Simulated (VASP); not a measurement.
# SiC18 in VASP: single point with PBE

Aim: the single point of SiC18 with PBE.

Everything below comes from runs of VASP 6.6.1. Logs are shortened: lines on timing, memory, paths and dates and some standing lists are left out, and cuts for length are marked.

**1. The cell of the first run**

The cell holds a slab with vacuum, 19 atoms: a = 7.398 Å, b = 7.398 Å, c = 11.000 Å, α = 90.00°, β = 90.00°, γ = 120.00°.

**2. Single point, PBE, collinear spin**

Contents of INCAR:

```
ALGO = Normal
EDIFF = 1E-6
ENCUT = 520
GGA = PE
ISIF = 2
ISMEAR = -1
ISPIN = 2
LASPH = T
LCHARG = F
LORBIT = 11
LREAL = Auto
LWAVE = F
MAGMOM = 0 0 0 0 0 0 0 0 0 0 0 0 0 0 0 0 0 0 0.22
NBANDS = 57
NELM = 150
PREC = Accurate
SIGMA = 0.02
```

Contents of KPOINTS:

```
k-points
0
Gamma
  2 2 1
```

Contents of POSCAR:

```
SiC18
1.0
    7.3980000000      0.0000000000      0.0000000000
   -3.6990000000      6.4068560000      0.0000000000
    0.0000000000      0.0000000000     11.0000000000
C Si
18 1
Direct
    0.0052391150      0.0028007497      0.0884137273
    0.2262020268      0.1112907798      0.0874245455
    0.0042716383      0.3347819898      0.0856547273
    0.2261267468      0.4449901793      0.0880941818
    0.0049036909      0.6665984065      0.0933009091
    0.2258966536      0.7777476191      0.0938096364
    0.3375186313      0.0004173654      0.0909603636
    0.5594506151      0.1115784403      0.0889360000
    0.3365645570      0.3329033773      0.0858079091
    0.5575469419      0.4411352464      0.0870536364
    0.3355278646      0.6659035258      0.0947080909
    0.5595249725      0.7792919023      0.0984582727
    0.6727055315      0.0033386110      0.0907006364
    0.8939005699      0.1135302557      0.0850956364
    0.6705832175      0.3329498899      0.0864892727
    0.8929089460      0.4451368971      0.0883574545
    0.6700553039      0.6646231787      0.0911712727
    0.8945255484      0.7797242516      0.0956584545
    0.6866440588      0.7330302101      0.2753600909
```

Potentials or basis: VASP PAW PBE potentials, release 64 (C, Si).

On the command line:

```console
$ cat potpaw_PBE.64/C/POTCAR potpaw_PBE.64/Si/POTCAR > POTCAR
$ mpirun -np 1 vasp_std > vasp.out
```

OUTCAR:

```text
EDIFF = 1E-6
   ENCUT = 520
   GGA = PE
   ISIF = 2
   ISMEAR = -1
   ISPIN = 2
   LASPH = T
   LORBIT = 11
   LREAL = Auto
   NELM = 150
   PREC = Accurate

 ion  position               nearest neighbor table
   1  0.005  0.003  0.088-   2 1.42  14 1.42  18 1.43
   2  0.226  0.111  0.087-   1 1.42   9 1.42   7 1.42
   3  0.004  0.335  0.086-  14 1.42  16 1.42   4 1.42
   4  0.226  0.445  0.088-  11 1.42   3 1.42   9 1.43
   5  0.005  0.667  0.093-   6 1.42  16 1.42  18 1.43
   6  0.226  0.778  0.094-   5 1.42  11 1.42   7 1.43
   7  0.338  0.000  0.091-   8 1.42   2 1.42   6 1.43
   8  0.559  0.112  0.089-  15 1.42  13 1.42   7 1.42
   9  0.337  0.333  0.086-  10 1.42   2 1.42   4 1.43
  10  0.558  0.441  0.087-   9 1.42  15 1.42  17 1.43
  11  0.336  0.666  0.095-   4 1.42   6 1.42  12 1.44
  12  0.560  0.779  0.098-  11 1.44  13 1.44  17 1.45  19 2.26
  13  0.673  0.003  0.091-  14 1.42   8 1.42  12 1.44
  14  0.894  0.114  0.085-   3 1.42  13 1.42   1 1.42
  15  0.671  0.333  0.086-  10 1.42   8 1.42  16 1.42
  16  0.893  0.445  0.088-   5 1.42   3 1.42  15 1.42
  17  0.670  0.665  0.091-  10 1.43  18 1.44  12 1.45  19 2.08
  18  0.895  0.780  0.096-   1 1.43   5 1.43  17 1.44  19 2.42
  19  0.687  0.733  0.275-  17 2.08  12 2.26  18 2.42

  LATTYP: Found a hexagonal cell.
 ALAT       =     7.3980000000
 C/A-ratio  =     1.4868883482

  Lattice vectors:

 A1 = (   7.3980000000,   0.0000000000,   0.0000000000)
 A2 = (  -3.6990000000,   6.4068560000,   0.0000000000)
 A3 = (   0.0000000000,   0.0000000000,  11.0000000000)

Analysis of symmetry for initial positions (statically):
=====================================================================
 Subroutine PRICEL returns:
 Original cell was already a primitive cell.

 Routine SETGRP: Setting up the symmetry group for a
 hexagonal supercell.

 Subroutine GETGRP returns: Found  1 space group operations
 (whereof  1 operations were pure point group operations)
 out of a pool of 24 trial point group operations.

The static configuration has the point symmetry C_1 .

Analysis of symmetry for dynamics (positions and initial velocities):
=====================================================================
 Subroutine PRICEL returns:
 Original cell was already a primitive cell.

 Routine SETGRP: Setting up the symmetry group for a
 hexagonal supercell.

 Subroutine GETGRP returns: Found  1 space group operations
 (whereof  1 operations were pure point group operations)
 out of a pool of 24 trial point group operations.

The dynamic configuration has the point symmetry C_1 .

Analysis of structural, dynamic, and magnetic symmetry:
=====================================================================
 Subroutine PRICEL returns:
 Original cell was already a primitive cell.

 Routine SETGRP: Setting up the symmetry group for a
 hexagonal supercell.

 Subroutine GETGRP returns: Found  1 space group operations
 (whereof  1 operations were pure point group operations)
 out of a pool of 24 trial point group operations.

The overall configuration has the point symmetry C_1 .

 Subroutine INISYM returns: Found  1 space group operations
 (whereof  1 operations are pure point group operations),
 and found     1 'primitive' translations

----------------------------------------------------------------------------------------

                                     Primitive cell

  volume of cell :     521.3771

  direct lattice vectors                    reciprocal lattice vectors
     7.398000000  0.000000000  0.000000000     0.135171668  0.078041398  0.000000000
    -3.699000000  6.406856000  0.000000000     0.000000000  0.156082796  0.000000000
     0.000000000  0.000000000 11.000000000     0.000000000  0.000000000  0.090909091

  length of vectors
     7.398000000  7.398000054 11.000000000     0.156082797  0.156082796  0.090909091

  position of ions in fractional coordinates (direct lattice)
     0.005239115  0.002800750  0.088413727
     0.226202027  0.111290780  0.087424545
     0.004271638  0.334781990  0.085654727
     0.226126747  0.444990179  0.088094182
     0.004903691  0.666598407  0.093300909
     0.225896654  0.777747619  0.093809636
[... 11 lines left out ...]
     0.894525548  0.779724252  0.095658454
     0.686644059  0.733030210  0.275360091

  ion indices of the primitive-cell ions
   primitive index   ion index
                 1           1
                 2           2
                 3           3
                 4           4
                 5           5
                 6           6
[... 11 lines left out ...]
                18          18
                19          19

----------------------------------------------------------------------------------------

 KPOINTS: k-points

Automatic generation of k-mesh.
 Grid dimensions read from file:
 generate k-points for:    2    2    1

 Generating k-lattice:

  Cartesian coordinates                     Fractional coordinates (reciprocal lattice)
     0.067585834  0.039020699  0.000000000     0.500000000 -0.000000000  0.000000000
     0.000000000  0.078041398  0.000000000     0.000000000  0.500000000  0.000000000
     0.000000000  0.000000000  0.090909091     0.000000000  0.000000000  1.000000000

  Length of vectors
     0.078041399  0.078041398  0.090909091

  Shift w.r.t. Gamma in fractional coordinates (k-lattice)
     0.000000000  0.000000000  0.000000000

 Subroutine IBZKPT returns following result:
 ===========================================

 Found      4 irreducible k-points:

 Following reciprocal coordinates:
            Coordinates               Weight
  0.000000  0.000000  0.000000      1.000000
  0.500000 -0.000000  0.000000      1.000000
  0.000000  0.500000  0.000000      1.000000
  0.500000  0.500000  0.000000      1.000000
   k-points           NKPTS =      4   k-points in BZ     NKDIM =      4   number of bands    NBANDS=     57
   number of dos      NEDOS =    301   number of ions     NIONS =     19
   total plane-waves  NPLWV = 263424
   dimension x,y,z NGX =    56 NGY =   56 NGZ =   84
   dimension x,y,z NGXF=   112 NGYF=  112 NGZF=  168
   ions per type =              18   1
   NGX,Y,Z   is equivalent  to a cutoff of  12.58, 12.58, 12.70 a.u.
   NGXF,Y,Z  is equivalent  to a cutoff of  25.17, 25.17, 25.39 a.u.
 SYSTEM =  unknown system
   PREC   = accura    normal or accurate (medium, high low for compatibility)
   ISTART =      0    job   : 0-new  1-cont  2-samecut
   ICHARG =      2    charge: 1-file 2-atom 10-const
   ISPIN  =      2    spin polarized calculation?
   LNONCOLLINEAR =      F non collinear calculations
   LSORBIT =      F    spin-orbit coupling
   LASPH  =      T    aspherical Exc in radial PAW
   ENCUT  =  520.0 eV  38.22 Ry    6.18 a.u.  13.76 13.76 20.45*2*pi/ulx,y,z
   NELM   =    150;   NELMIN=  2; NELMDL= -5     # of ELM steps
   EDIFF  = 0.1E-05   stopping-criterion for ELM
   LREAL  =      T    real-space projection
   EDIFFG = 0.1E-04   stopping-criterion for IOM
   NSW    =      0    number of steps for IOM
   IBRION =     -1    ionic relax: 0-MD 1-quasi-New 2-CG
   NFREE  =      0    steps in history (QN), initial steepest desc. (CG)
   ISIF   =      2    stress and relaxation
   ISYM   =      2    0-nonsym 1-usesym 2-fastsym
   POTIM  = 0.5000    time-step for ionic-motion
   TEBEG  =    0.0;   TEEND  =   0.0 temperature during run
   PSTRESS=    0.0 pullay stress
   NELECT =      76.0000    total number of electrons
   NUPDOWN=      -1.0000    fix difference up-down
   EMIN   =  10.00;   EMAX   =-10.00  energy-range for DOS
   EFERMI =   0.00;   METHOD = LEGACY
   ISMEAR =    -1;   SIGMA  =   0.02  broadening in eV -4-tet -1-fermi 0-gaus
   EFERMI_NEDOS =   21; number of points for ismear=-14 and -15
   IALGO  =     38    algorithm
   IMIX   =      4    mixing-type and parameters
     AMIX     =   0.40;   BMIX     =  1.00
     AMIX_MAG =   1.60;   BMIX_MAG =  1.00
  volume/ion in A,a.u.               =      27.44       185.18
  Fermi-wavevector in a.u.,A,eV,Ry     =   0.861580  1.628149 10.099867  0.742319
  Thomas-Fermi vector in A             =   1.979254
   LORBIT       =     11    0 simple, 1 ext, 2 COOP (PROOUT), +10 PAW based schemes
   GGA     = PE    functional components
   LHFCALC =     F    Hartree Fock is set to
   AEXX    =    0.0000 exact exchange contribution
   IVDW    =     0    specifies the selected vdW correction
   LEPSILON=     F    determine dielectric tensor
   LRPA    =     F    only Hartree local field effects (RPA)
 spin polarized calculation
  energy-cutoff  :      520.00
  volume of cell :      521.38
 maximum number of plane-waves:     14099
 NGX is ok and might be reduce to    56

 number of electron      75.9999999 magnetization       0.9999183

 Free energy of the ion-electron system (eV)
  ---------------------------------------------------
  ext. energy  EPLUGINS =         0.00000000
  ---------------------------------------------------
  free energy    TOTEN  =      -167.43506886 eV

  energy without entropy =     -167.43349707  energy(sigma->0) =     -167.43428297

 E-fermi :  -0.6727     XC(G=0):  -4.4529

 val. band max:       -0.7388975685   @ k =   0.5000  -0.0000   0.0000
 cond. band min:      -0.6049946232   @ k =   0.5000   0.5000   0.0000
 fundamental gap:      0.1339029452
 Fermi energy:        -0.6726823925

 spin component 1

 k-point     1 :       0.0000    0.0000    0.0000
  band No.  band energies     occupation
      1     -20.7398      1.00000
      2     -18.5453      1.00000
      3     -18.1191      1.00000
      4     -18.0798      1.00000
      5     -17.9903      1.00000
      6     -17.9407      1.00000
[... 42 lines left out ...]
     49       3.8636      0.00000
     50       3.9003      0.00000
[... 157 lines left out ...]
     49       4.1955      0.00000
     50       4.8162      0.00000
 Fermi energy:        -0.6726823925

 spin component 2

 k-point     1 :       0.0000    0.0000    0.0000
  band No.  band energies     occupation
      1     -20.7214      1.00000
      2     -18.5263      1.00000
      3     -18.1093      1.00000
      4     -18.0551      1.00000
      5     -17.9766      1.00000
      6     -17.9200      1.00000
[... 42 lines left out ...]
     49       3.9445      0.00000
     50       3.9563      0.00000
[... 157 lines left out ...]
     49       4.3514      0.00000
     50       4.9283      0.00000
 [bands above 50 left out]

------------------------ aborting loop because EDIFF is reached ----------------------------------------

  FORCE on cell =-STRESS in cart. coord.  units (eV):
  Direction    XX          YY          ZZ          XY          YZ          ZX
  --------------------------------------------------------------------------------------
  -------------------------------------------------------------------------------------
  Total        3.5933665      6.6776867     -0.1185121      0.3653727     -0.0193469     -0.1969407
  in kB       11.0423148     20.5203446     -0.3641843      1.1227800     -0.0594524     -0.6051934
  external PRESSURE =      10.3994917 kB  Pullay stress =       0.0000000 kB

 VOLUME and BASIS-vectors are now :
 -----------------------------------------------------------------------------
  energy-cutoff  :      520.00
  volume of cell :      521.38
      direct lattice vectors                 reciprocal lattice vectors
     7.398000000  0.000000000  0.000000000     0.135171668  0.078041398  0.000000000
    -3.699000000  6.406856000  0.000000000     0.000000000  0.156082796  0.000000000
     0.000000000  0.000000000 11.000000000     0.000000000  0.000000000  0.090909091

 POSITION                                       TOTAL-FORCE (eV/Angst)
 -----------------------------------------------------------------------------------
      0.02840      0.01794      0.97255        -0.003873     -0.005696     -0.004086
      1.26178      0.71302      0.96167         0.011781     -0.005732     -0.007029
     -1.20676      2.14490      0.94220         0.005201     -0.001238     -0.001574
      0.02687      2.85099      0.96904         0.007004      0.002576     -0.004800
     -2.42947      4.27080      1.02631        -0.001663      0.008866     -0.000037
     -1.20570      4.98292      1.03191         0.004388      0.002428     -0.002938
[... 11 lines left out ...]
      3.73350      4.99558      1.05224         0.006678     -0.002275     -0.006413
      2.36831      4.69642      3.02896        -0.095240     -0.003770     -0.007254
 -----------------------------------------------------------------------------------
    total drift:                               -0.017676      0.002152     -0.007041

  FREE ENERGIE OF THE ION-ELECTRON SYSTEM (eV)
  ---------------------------------------------------
  free  energy   TOTEN  =      -167.4350688581 eV

  energy  without entropy=     -167.4334970743  energy(sigma->0) =     -167.43428297

 total charge

# of ion       s       p       d       tot
------------------------------------------
    1        0.861   1.793   0.000   2.654
    2        0.862   1.797   0.000   2.659
    3        0.862   1.798   0.000   2.661
    4        0.862   1.792   0.000   2.654
    5        0.860   1.797   0.000   2.657
    6        0.862   1.796   0.000   2.658
[... 11 lines left out ...]
   18        0.859   1.769   0.000   2.628
   19        0.939   0.603   0.000   1.542
--------------------------------------------------
tot         16.440  32.851   0.000  49.291

 magnetization (x)

# of ion       s       p       d       tot
------------------------------------------
    1        0.002   0.027   0.000   0.030
    2       -0.001  -0.005   0.000  -0.006
    3       -0.000  -0.003   0.000  -0.004
    4        0.000   0.003   0.000   0.003
    5        0.001   0.011   0.000   0.012
    6       -0.001  -0.008   0.000  -0.009
[... 11 lines left out ...]
   18       -0.000  -0.011   0.000  -0.012
   19        0.007   0.258   0.000   0.266
--------------------------------------------------
tot          0.015   0.343   0.000   0.357
```

It took 6.2 min on 1 thread of Intel Xeon 6975P-C (Granite Rapids), shared host; peak memory 0.81 GiB.

Results:

| Quantity | Value |
| --- | --- |
| Free energy | -167.4351 eV |
| Largest force | 0.096 eV/Å |
| Net moment | 1.00 μB per cell |
| Site moments | C +0.03, -0.01, -0.00, +0.00, +0.01, +0.02 (each value once); Si +0.27 μB |
| Valence electrons inside the program's atomic spheres | C 2.65, 2.66, 2.63 (each value once); Si 1.54 |

Forces in eV/Å, atoms in the order of the input:
```
C   -0.004 -0.006 -0.004
C    0.012 -0.006 -0.007
C    0.005 -0.001 -0.002
C    0.007  0.003 -0.005
C   -0.002  0.009  0.000
C    0.004  0.002 -0.003
C    0.008 -0.001 -0.002
C   -0.001  0.003 -0.002
C    0.010  0.006 -0.002
C    0.011 -0.007 -0.005
C    0.015  0.009  0.003
C    0.003 -0.004  0.004
C    0.011 -0.013  0.010
C    0.003  0.006 -0.001
C    0.003  0.001  0.001
C    0.003  0.005  0.003
C    0.001  0.002  0.025
C    0.007 -0.002 -0.006
Si  -0.095 -0.004 -0.007
```

Caveat: the k points lie up to 0.49 Å⁻¹ apart; there is no dipole correction, which matters where the two faces differ.
